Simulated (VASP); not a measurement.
Wanted: the native input for a VASP 6.6.1 run.

```yaml
Task: single point
Functional: r2SCAN
Potentials_or_basis: VASP PAW PBE potentials, release 64 (Mn_pv, Sb)
Cutoff: 520 eV
k_mesh: 10 × 10 × 10
Occupations: gaussian, width 0.05 eV
Spin: collinear spin, ferromagnetic start
Starting_moments: "[4.53, 0.0] μB"
Dipole_correction: no
Further_INCAR_settings: ALGO = Normal; EDIFF = 1e-06; NBANDS = 20
```

MnSb:

```
Mn Sb
1.0
     0.00000    3.10029    3.10029
     3.10029    0.00000    3.10029
     3.10029    3.10029    0.00000
Mn Sb
1 1
Direct
  0.00000 0.00000 0.00000
  0.25000 0.25000 0.25000
```

These files were run (other wordings do the same):

POSCAR

```
MnSb
1.0
    0.0000000000      3.1002856324      3.1002856324
    3.1002856324      0.0000000000      3.1002856324
    3.1002856324      3.1002856324      0.0000000000
Mn Sb
1 1
Direct
    0.0000000000      0.0000000000      0.0000000000
    0.2500000000      0.2500000000      0.2500000000
```

INCAR.step1

```
SYSTEM = MnSb
PREC = Accurate ; ENCUT = 520
ISMEAR = 0 ; SIGMA = 0.05
LREAL = .False. ; LASPH = .True.
NELM = 150 ; ISPIN = 2
MAGMOM = 4.53 0 ; LMAXMIX = 4
NBANDS = 20 ; GGA = PE
ALGO = Normal ; EDIFF = 1E-4
LWAVE = .True. ; LCHARG = .False.
```

INCAR.step2

```
SYSTEM = MnSb
PREC = Accurate ; ENCUT = 520
EDIFF = 1E-6 ; ISMEAR = 0
SIGMA = 0.05 ; LREAL = .False.
LASPH = .True. ; NELM = 150
ALGO = Normal ; ISIF = 2
LWAVE = .False. ; LCHARG = .False.
ISPIN = 2 ; MAGMOM = 4.53 0
LORBIT = 11 ; LMAXMIX = 4
METAGGA = R2SCAN ; LMIXTAU = .True.
NBANDS = 20 ; ISTART = 1
```

KPOINTS

```
Automatic mesh
0
Gamma
  10 10 10
  0 0 0
```

Potentials or basis: VASP PAW PBE potentials, release 64 (Mn_pv, Sb).

Command:

```sh
$ cat potpaw_PBE.64/Mn_pv/POTCAR potpaw_PBE.64/Sb/POTCAR > POTCAR
$ cp INCAR.step1 INCAR
$ mpirun -np 1 vasp_std > vasp.out
$ cp INCAR.step2 INCAR
$ mpirun -np 1 vasp_std > vasp.out
```

Results of the run:

- Pressure: 0.1 GPa
- Band gap on the k mesh: zero (filled and empty bands overlap)
- Net moment: 4.00 μB per cell
- Site moments: Mn +4.12; Sb -0.28 μB
- Valence electrons inside the program's atomic spheres: Mn 11.41; Sb 2.51

Caveat: the PAW data sets were made with another functional, which shifts forces and pressure a little; spin-orbit coupling is left out, which moves the levels of the heavy elements; a cell with one magnetic atom can't hold antiferromagnetic order, which such compounds often take.

It took 2.8 min on 1 thread of Intel(R) Xeon(R) 6975P-C (Granite Rapids), with other jobs on the host, peak memory 0.31 GiB.
